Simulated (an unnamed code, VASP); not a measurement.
# ZrTi3C4: VASP beside the unnamed code

Contents of INCAR:

```
SYSTEM = ZrTi3C4
  PREC = Accurate
  ENCUT = 600
  EDIFF = 1E-6
  ISMEAR = 0
  SIGMA = 0.1
  LREAL = .FALSE.
  LASPH = .TRUE.
  NELM = 80
  ALGO = Normal
  ISIF = 3
  LWAVE = .FALSE.
  LCHARG = .FALSE.
  GGA = PE
  IBRION = 2
  NSW = 90
  EDIFFG = -0.04
```

File KPOINTS:

```
regular mesh
0
G
  4 4 4
  0 0 0
```

POSCAR

```
ZrTi3C4
1.0
    4.8054145400      0.0000000000      0.0000000000
    0.0000000000      4.8054145400      0.0000000000
    0.0000000000      0.0000000000      4.8054145400
Zr Ti C
1 3 4
Direct
    0.5000000000      0.5000000000      0.5000000000
    0.0000000000      0.0000000000      0.5000000000
    0.5000000000      0.0000000000      0.0000000000
    0.0000000000      0.5000000000      0.0000000000
    0.5000000000      0.5000000000      0.0000000000
    0.0000000000      0.5000000000      0.5000000000
    0.5000000000      0.0000000000      0.5000000000
    0.0000000000      0.0000000000      0.0000000000
```

Input for the unnamed code:

```yaml
crystal:
  lattice:
    - [4.80541454, 0.0, 0.0]
    - [0.0, 4.80541454, 0.0]
    - [0.0, 0.0, 4.80541454]
  atoms:
    - { symbol: Zr, position: [0.5, 0.5, 0.5] }
    - { symbol: Ti, position: [0.0, 0.0, 0.5] }
    - { symbol: Ti, position: [0.5, 0.0, 0.0] }
    - { symbol: Ti, position: [0.0, 0.5, 0.0] }
    - { symbol: C, position: [0.5, 0.5, 0.0] }
    - { symbol: C, position: [0.0, 0.5, 0.5] }
    - { symbol: C, position: [0.5, 0.0, 0.5] }
    - { symbol: C, position: [0.0, 0.0, 0.0] }
basis:
  ecutwfc: 420
kpoints:
  mp_grid: { grid: [4, 4, 4] }
hamiltonian:
  xc: pbe
scf:
  occupations: { method: gaussian, width: 0.1 }
  lower_state_search: "off"
output:
  forces: true
  stress: true
  eigenvalues: true
relax:
  adjacent_minimum: "off"
  f_tol: 0.04
  max_steps: 70
  cell: { stress_tol: 0.4 }
```

Alike in both runs: task relaxation of cell and atoms; functional PBE; k mesh 4 × 4 × 4; occupations gaussian, width 0.1 eV; no spin polarisation.

```csv
,VASP,unnamed code
version,VASP 6.6.1,unnamed code
potentials or method,"VASP PAW PBE potentials, release 64 (Zr_sv, Ti_sv, C), cutoff 600 eV","scalar-relativistic, plane waves, PAW"
valence electrons in the cell,64,64
```

The unnamed code gave:

```
gap on the k mesh at the Fermi level, each at its own relaxed structure (eV) : none
relaxed volume (Å³/atom)                                                     : 10.97
relaxed length of the cell vector where the two differ most in proportion (Å)              : 4.444
```

Estimate VASP's values.

gap on the k mesh at the Fermi level, each at its own relaxed structure (eV): none; relaxed volume (Å³/atom): 10.94; relaxed length of the cell vector where the two differ most in proportion (Å): 4.440.

A gap of «none» marks a metal or a gap that the smearing closes.

Noted on VASP's run: the volume moved by over 15 %.

How long it took:

- unnamed code: 19 s of wall time on 1 thread of an Intel Xeon Platinum 8488C (Sapphire Rapids), started by `dft run input.yaml --threads 1 --pin off --max-ram 2560MiB --backend cpu --events-out ev --progress --plain --runs-dir out`.

Each time is that of a single run on a shared host, so it is rough. The unnamed code's time covers its whole relaxation, of 6 steps. The unnamed code was a development build.
